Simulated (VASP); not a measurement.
Set up this calculation in VASP 6.6.1, as the native input.

```
Task                   : single point
Functional             : revPBE
Potentials or basis    : VASP PAW PBE potentials, release 64 (Se, Sn_d)
Cutoff                 : 500 eV
k mesh                 : 5 × 5 × 5
Occupations            : fermi-dirac, width 0.1 eV
Spin                   : no spin polarisation
Dipole correction      : no
Further INCAR settings : ALGO = Normal; EDIFF = 1e-06; NBANDS = 32
```

The structure of Sn3Se lies in POSCAR:

```
Sn3Se
1.0
    0.0000000000      3.7754004062      3.7754004062
    3.7754004062      0.0000000000      3.7754004062
    3.7754004062      3.7754004062      0.0000000000
Se Sn
1 3
Direct
    0.0000000000      0.0000000000      0.0000000000
    0.5000000000      0.5000000000      0.5000000000
    0.2500000000      0.2500000000      0.2500000000
    0.7500000000      0.7500000000      0.7500000000
```

One way to write it, as run:

INCAR

```
PREC = Accurate
ENCUT = 500
EDIFF = 1E-6
ISMEAR = -1
SIGMA = 0.1
LREAL = False
LASPH = True
NELM = 120
ALGO = Normal
ISIF = 2
LWAVE = False
LCHARG = False
GGA = RE
NBANDS = 32
GGA_COMPAT = False
```

KPOINTS

```
regular mesh
0
Gamma
  5 5 5
```

Potentials or basis: VASP PAW PBE potentials, release 64 (Se, Sn_d).

Launch:

```sh
$ cat potpaw_PBE.64/Se/POTCAR potpaw_PBE.64/Sn_d/POTCAR > POTCAR
$ mpirun -np 1 vasp_std > vasp.out
```

Results of the run:

```json
{
  "Pressure": "-0.5 GPa"
}
```

Caveat: the PAW data sets were made with another functional, which shifts forces and pressure a little.

Run time: 37 s on 1 thread of Intel Xeon 8481C, on a shared host, peak memory 0.24 GiB.
